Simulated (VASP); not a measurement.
# BaSr2S3 (P3m1) in VASP: single point with PBE

Aim: the single point of BaSr2S3 with PBE.

Everything below comes from runs of VASP 6.6.1. Logs are shortened: lines on timing, memory, paths and dates and some standing lists are left out, and cuts for length are marked.

## 1. The cell of the first run

Symmetry: P3m1, No. 156, trigonal system. The conventional cell has a = 4.717 Å, b = 4.717 Å, c = 8.749 Å, α = 90.00°, β = 90.00°, γ = 120.00°. Within 4.1 Å of Ba (site symmetry 3m) lie 6 S at 3.12 to 3.21 Å and 6 Sr at 4.06 to 4.07 Å. Within 4.2 Å of Sr (site symmetry 3m) lie 7 S at 3.03 to 4.19 Å and 3 Sr at 3.85 Å and 3 Ba at 4.07 Å. Sr (site symmetry 3m) has 7 S at 3.01 to 4.04 Å and 3 Sr at 3.85 Å and 3 Ba at 4.06 Å within 4.1 Å. Within 4.0 Å of S (site symmetry 3m) lie 6 Sr at 3.01 to 3.08 Å and 6 S at 3.87 to 3.88 Å. Within 4.3 Å of S (site symmetry 3m) lie 4 Sr at 3.10 to 4.19 Å and 3 Ba at 3.12 Å and 6 S at 3.88 to 4.23 Å. S (site symmetry 3m) has 4 Sr at 3.03 to 4.04 Å and 3 Ba at 3.21 Å and 6 S at 3.87 to 4.23 Å within 4.3 Å.

The cell was generated, and may not be a known phase.

## 2. Single point, PBE

INCAR

```
SYSTEM = BaSr2S3
  PREC = Accurate
  ENCUT = 500
  EDIFF = 1E-6
  ISMEAR = 0
  SIGMA = 0.1
  LREAL = .False.
  LASPH = .True.
  NELM = 120
  ALGO = Normal
  ISIF = 2
  LWAVE = .False.
  LCHARG = .True.
  GGA = PE
  LELF = .True.
  LVHAR = .True.
  NBANDS = 33
  GGA_COMPAT = .False.
```

KPOINTS

```
regular mesh
0
Gamma
  6 6 2
  0 0 0
```

POSCAR

```
BaSr2S3
1.0
    4.7168208792      0.0000000000      0.0000000000
   -2.3584104396      4.0848867065      0.0000000000
    0.0000000000      0.0000000000      8.7485467169
Ba Sr S
1 2 3
Direct
    0.0000000000      0.0000000000      0.8210799493
    0.6666666667      0.3333333333      0.4752980162
    0.3333333333      0.6666666667      0.1646690563
    0.0000000000      0.0000000000      0.3120498958
    0.6666666667      0.3333333333      0.9962682951
    0.3333333333      0.6666666667      0.6270247873
```

Potentials or basis: VASP PAW PBE potentials, release 64 (Ba_sv, Sr_sv, S).

Launch:

```sh
$ cat potpaw_PBE.64/Ba_sv/POTCAR potpaw_PBE.64/Sr_sv/POTCAR potpaw_PBE.64/S/POTCAR > POTCAR
$ mpirun -np 1 vasp_std > vasp.out
```

OUTCAR:

```text
SYSTEM = BaSr2S3
   PREC = Accurate
   ENCUT = 500
   EDIFF = 1E-6
   ISMEAR = 0
   LREAL = .False.
   LASPH = .True.
   NELM = 120
   ISIF = 2
   GGA = PE

 ion  position               nearest neighbor table
   1  0.000  0.000  0.821-   5 3.12   5 3.12   5 3.12   6 3.21   6 3.21   6 3.21   3 4.06   3 4.06
                             3 4.06   2 4.07   2 4.07   2 4.07
   2  0.667  0.333  0.475-   6 3.03   6 3.03   6 3.03   4 3.08   4 3.08   4 3.08   3 3.85   3 3.85
                             3 3.85   1 4.07   1 4.07   1 4.07
   3  0.333  0.667  0.165-   4 3.01   4 3.01   4 3.01   5 3.10   5 3.10   5 3.10   2 3.85   2 3.85
                             2 3.85   1 4.06   1 4.06   1 4.06
   4  0.000  0.000  0.312-   3 3.01   3 3.01   3 3.01   2 3.08   2 3.08   2 3.08
   5  0.667  0.333  0.996-   3 3.10   3 3.10   3 3.10   1 3.12   1 3.12   1 3.12
   6  0.333  0.667  0.627-   2 3.03   2 3.03   2 3.03   1 3.21   1 3.21   1 3.21

  LATTYP: Found a hexagonal cell.
 ALAT       =     4.7168208792
 C/A-ratio  =     1.8547549167

  Lattice vectors:

 A1 = (   4.7168208792,   0.0000000000,   0.0000000000)
 A2 = (  -2.3584104396,   4.0848867065,   0.0000000000)
 A3 = (   0.0000000000,   0.0000000000,   8.7485467169)

Analysis of symmetry for initial positions (statically):
=====================================================================
 Subroutine PRICEL returns:
 Original cell was already a primitive cell.

 Routine SETGRP: Setting up the symmetry group for a
 hexagonal supercell.

 Subroutine GETGRP returns: Found  6 space group operations
 (whereof  6 operations were pure point group operations)
 out of a pool of 24 trial point group operations.

The static configuration has the point symmetry C_3v.

Analysis of symmetry for dynamics (positions and initial velocities):
=====================================================================
 Subroutine PRICEL returns:
 Original cell was already a primitive cell.

 Routine SETGRP: Setting up the symmetry group for a
 hexagonal supercell.

 Subroutine GETGRP returns: Found  6 space group operations
 (whereof  6 operations were pure point group operations)
 out of a pool of 24 trial point group operations.

The dynamic configuration has the point symmetry C_3v.

 Subroutine INISYM returns: Found  6 space group operations
 (whereof  6 operations are pure point group operations),
 and found     1 'primitive' translations

----------------------------------------------------------------------------------------

                                     Primitive cell

  volume of cell :     168.5642

  direct lattice vectors                    reciprocal lattice vectors
     4.716820879  0.000000000  0.000000000     0.212007203  0.122402416  0.000000000
    -2.358410440  4.084886706  0.000000000     0.000000000  0.244804831  0.000000000
     0.000000000  0.000000000  8.748546717     0.000000000  0.000000000  0.114304699

  length of vectors
     4.716820879  4.716820879  8.748546717     0.244804831  0.244804831  0.114304699

  position of ions in fractional coordinates (direct lattice)
     0.000000000  0.000000000  0.821079949
     0.666666667  0.333333333  0.475298016
     0.333333333  0.666666667  0.164669056
     0.000000000  0.000000000  0.312049896
     0.666666667  0.333333333  0.996268295
     0.333333333  0.666666667  0.627024787

  ion indices of the primitive-cell ions
   primitive index   ion index
                 1           1
                 2           2
                 3           3
                 4           4
                 5           5
                 6           6

----------------------------------------------------------------------------------------

 KPOINTS: regular mesh

Automatic generation of k-mesh.
 Grid dimensions read from file:
 generate k-points for:    6    6    2

 Generating k-lattice:

  Cartesian coordinates                     Fractional coordinates (reciprocal lattice)
     0.035334534  0.020400403  0.000000000     0.166666667  0.000000000  0.000000000
     0.000000000  0.040800805  0.000000000     0.000000000  0.166666667  0.000000000
     0.000000000  0.000000000  0.057152350     0.000000000  0.000000000  0.500000000

  Length of vectors
     0.040800805  0.040800805  0.057152350

  Shift w.r.t. Gamma in fractional coordinates (k-lattice)
     0.000000000  0.000000000  0.000000000

 Subroutine IBZKPT returns following result:
 ===========================================

 Found     14 irreducible k-points:

 Following reciprocal coordinates:
            Coordinates               Weight
  0.000000  0.000000  0.000000      1.000000
  0.166667  0.000000  0.000000      6.000000
  0.333333  0.000000  0.000000      6.000000
  0.500000  0.000000  0.000000      3.000000
  0.166667  0.166667  0.000000      6.000000
  0.333333  0.166667  0.000000     12.000000
  0.333333  0.333333  0.000000      2.000000
  0.000000  0.000000  0.500000      1.000000
  0.166667  0.000000  0.500000      6.000000
  0.333333  0.000000  0.500000      6.000000
  0.500000  0.000000  0.500000      3.000000
  0.166667  0.166667  0.500000      6.000000
  0.333333  0.166667  0.500000     12.000000
  0.333333  0.333333  0.500000      2.000000
   k-points           NKPTS =     14   k-points in BZ     NKDIM =     14   number of bands    NBANDS=     33
   number of dos      NEDOS =    301   number of ions     NIONS =      6
   total plane-waves  NPLWV =  82944
   dimension x,y,z NGX =    36 NGY =   36 NGZ =   64
   dimension x,y,z NGXF=    72 NGYF=   72 NGZF=  128
   ions per type =               1   2   3
   NGX,Y,Z   is equivalent  to a cutoff of  12.69, 12.69, 12.16 a.u.
   NGXF,Y,Z  is equivalent  to a cutoff of  25.38, 25.38, 24.32 a.u.
 SYSTEM =  BaSr2S3
   PREC   = accura    normal or accurate (medium, high low for compatibility)
   ISTART =      0    job   : 0-new  1-cont  2-samecut
   ICHARG =      2    charge: 1-file 2-atom 10-const
   ISPIN  =      1    spin polarized calculation?
   LNONCOLLINEAR =      F non collinear calculations
   LSORBIT =      F    spin-orbit coupling
   LASPH  =      T    aspherical Exc in radial PAW
   ENCUT  =  500.0 eV  36.75 Ry    6.06 a.u.   8.60  8.60 15.95*2*pi/ulx,y,z
   NELM   =    120;   NELMIN=  2; NELMDL= -5     # of ELM steps
   EDIFF  = 0.1E-05   stopping-criterion for ELM
   LREAL  =      F    real-space projection
   EDIFFG = 0.1E-04   stopping-criterion for IOM
   NSW    =      0    number of steps for IOM
   IBRION =     -1    ionic relax: 0-MD 1-quasi-New 2-CG
   NFREE  =      0    steps in history (QN), initial steepest desc. (CG)
   ISIF   =      2    stress and relaxation
   ISYM   =      2    0-nonsym 1-usesym 2-fastsym
   POTIM  = 0.5000    time-step for ionic-motion
   TEBEG  =    0.0;   TEEND  =   0.0 temperature during run
   PSTRESS=    0.0 pullay stress
   NELECT =      48.0000    total number of electrons
   NUPDOWN=      -1.0000    fix difference up-down
   EMIN   =  10.00;   EMAX   =-10.00  energy-range for DOS
   EFERMI =   0.00;   METHOD = LEGACY
   ISMEAR =     0;   SIGMA  =   0.10  broadening in eV -4-tet -1-fermi 0-gaus
   EFERMI_NEDOS =   21; number of points for ismear=-14 and -15
   IALGO  =     38    algorithm
   IMIX   =      4    mixing-type and parameters
     AMIX     =   0.40;   BMIX     =  1.00
     AMIX_MAG =   1.60;   BMIX_MAG =  1.00
  volume/ion in A,a.u.               =      28.09       189.59
  Fermi-wavevector in a.u.,A,eV,Ry     =   1.077044  2.035318 15.783084  1.160024
  Thomas-Fermi vector in A             =   2.212945
   LORBIT       =      0    0 simple, 1 ext, 2 COOP (PROOUT), +10 PAW based schemes
   GGA     = PE    functional components
   LHFCALC =     F    Hartree Fock is set to
   AEXX    =    0.0000 exact exchange contribution
   IVDW    =     0    specifies the selected vdW correction
   LEPSILON=     F    determine dielectric tensor
   LRPA    =     F    only Hartree local field effects (RPA)
 non-spin polarized calculation
 Gauss-broadening in eV      SIGMA  =   0.10
  energy-cutoff  :      500.00
  volume of cell :      168.56
 maximum number of plane-waves:      4304
 NGX is ok and might be reduce to    36

 number of electron      47.9999999 magnetization

 Free energy of the ion-electron system (eV)
  ---------------------------------------------------
  ext. energy  EPLUGINS =         0.00000000
  ---------------------------------------------------
  free energy    TOTEN  =       -29.34854451 eV

  energy without entropy =      -29.34854451  energy(sigma->0) =      -29.34854451

 E-fermi :   2.9704     XC(G=0):  -9.0139

 val. band max:        2.5044658225   @ k =   0.0000   0.0000   0.0000
 cond. band min:       4.2927692449   @ k =   0.5000   0.0000   0.0000
 fundamental gap:      1.7883034224
 Fermi energy:         2.9704439320

 k-point     1 :       0.0000    0.0000    0.0000
  band No.  band energies     occupation
      1     -31.7933      2.00000
      2     -31.7633      2.00000
      3     -24.0837      2.00000
      4     -14.0814      2.00000
      5     -13.8628      2.00000
      6     -13.7858      2.00000
[... 25 lines left out ...]
     32       7.5469      0.00000
     33       7.5469      0.00000

 k-point     2 :       0.1667    0.0000    0.0000
  band No.  band energies     occupation
      1     -31.7908      2.00000
      2     -31.7642      2.00000
      3     -24.0790      2.00000
      4     -14.0686      2.00000
      5     -13.9013      2.00000
      6     -13.7998      2.00000
[... 25 lines left out ...]
     32       7.9993      0.00000
     33       8.1393      0.00000

 k-point     3 :       0.3333    0.0000    0.0000
  band No.  band energies     occupation
      1     -31.7847      2.00000
      2     -31.7670      2.00000
      3     -24.0694      2.00000
      4     -14.0438      2.00000
      5     -13.9707      2.00000
      6     -13.8237      2.00000
[... 25 lines left out ...]
     32       8.0068      0.00000
     33       8.0409      0.00000

 k-point     4 :       0.5000    0.0000    0.0000
  band No.  band energies     occupation
      1     -31.7806      2.00000
      2     -31.7695      2.00000
      3     -24.0646      2.00000
      4     -14.0331      2.00000
      5     -14.0058      2.00000
      6     -13.8346      2.00000
[... 25 lines left out ...]
     32       7.6543      0.00000
     33       7.8552      0.00000

 k-point     5 :       0.1667    0.1667    0.0000
  band No.  band energies     occupation
      1     -31.7864      2.00000
      2     -31.7661      2.00000
      3     -24.0718      2.00000
      4     -14.0488      2.00000
      5     -13.9427      2.00000
      6     -13.8523      2.00000
[... 244 lines left out ...]
 k-point    12 :       0.1667    0.1667    0.5000
  band No.  band energies     occupation
      1     -31.7864      2.00000
      2     -31.7661      2.00000
      3     -24.0718      2.00000
      4     -14.0483      2.00000
      5     -13.9411      2.00000
      6     -13.8550      2.00000
[... 25 lines left out ...]
     32       7.5424      0.00000
     33       8.2042      0.00000

 k-point    13 :       0.3333    0.1667    0.5000
  band No.  band energies     occupation
      1     -31.7806      2.00000
      2     -31.7695      2.00000
      3     -24.0646      2.00000
      4     -14.0252      2.00000
      5     -13.9887      2.00000
      6     -13.8904      2.00000
[... 25 lines left out ...]
     32       8.0449      0.00000
     33       8.1823      0.00000

 k-point    14 :       0.3333    0.3333    0.5000
  band No.  band energies     occupation
      1     -31.7773      2.00000
      2     -31.7720      2.00000
      3     -24.0622      2.00000
      4     -13.9925      2.00000
      5     -13.9901      2.00000
      6     -13.9457      2.00000
[... 25 lines left out ...]
     32       8.1936      0.00000
     33       8.4784      0.00000

------------------------ aborting loop because EDIFF is reached ----------------------------------------

  FORCE on cell =-STRESS in cart. coord.  units (eV):
  Direction    XX          YY          ZZ          XY          YZ          ZX
  --------------------------------------------------------------------------------------
  -------------------------------------------------------------------------------------
  Total       -0.6836800     -0.6836800      5.1858864     -0.0000000      0.0000000     -0.0000000
  in kB       -6.4982757     -6.4982757     49.2910723     -0.0000000      0.0000000     -0.0000000
  external PRESSURE =      12.0981736 kB  Pullay stress =       0.0000000 kB

 VOLUME and BASIS-vectors are now :
 -----------------------------------------------------------------------------
  energy-cutoff  :      500.00
  volume of cell :      168.56
      direct lattice vectors                 reciprocal lattice vectors
     4.716820879  0.000000000  0.000000000     0.212007203  0.122402416  0.000000000
    -2.358410440  4.084886706  0.000000000     0.000000000  0.244804831  0.000000000
     0.000000000  0.000000000  8.748546717     0.000000000  0.000000000  0.114304699

 POSITION                                       TOTAL-FORCE (eV/Angst)
 -----------------------------------------------------------------------------------
      0.00000      0.00000      7.18326         0.000000      0.000000     -0.133870
      2.35841      1.36163      4.15817         0.000000     -0.000000     -0.011785
     -0.00000      2.72326      1.44061        -0.000000      0.000000     -0.115710
      0.00000      0.00000      2.72998         0.000000      0.000000      0.052539
      2.35841      1.36163      8.71590        -0.000000      0.000000      0.075880
     -0.00000      2.72326      5.48556        -0.000000      0.000000      0.132947
 -----------------------------------------------------------------------------------
    total drift:                                0.000000      0.000000     -0.000062

  FREE ENERGIE OF THE ION-ELECTRON SYSTEM (eV)
  ---------------------------------------------------
  free  energy   TOTEN  =       -29.3485445087 eV

  energy  without entropy=      -29.3485445087  energy(sigma->0) =      -29.34854451
```

Wall time 88 s (1 thread of Intel Xeon (Emerald Rapids), shared host); peak memory 0.31 GiB.

Results:

| Quantity | Value |
| --- | --- |
| Free energy | -29.3485 eV |
| Pressure | 1.2 GPa |
| Largest force | 0.134 eV/Å |
| Band gap on the k mesh | 1.79 eV (least direct gap 2.13 eV) |

Forces in eV/Å, atoms in the order of the input:
```
Ba   0.000  0.000 -0.134
Sr   0.000  0.000 -0.012
Sr   0.000  0.000 -0.116
S    0.000  0.000  0.053
S    0.000  0.000  0.076
S    0.000  0.000  0.133
```

Caveat: the stress differs along the axes, from -1 to 5 GPa; spin-orbit coupling is left out, which moves the levels of the heavy elements.
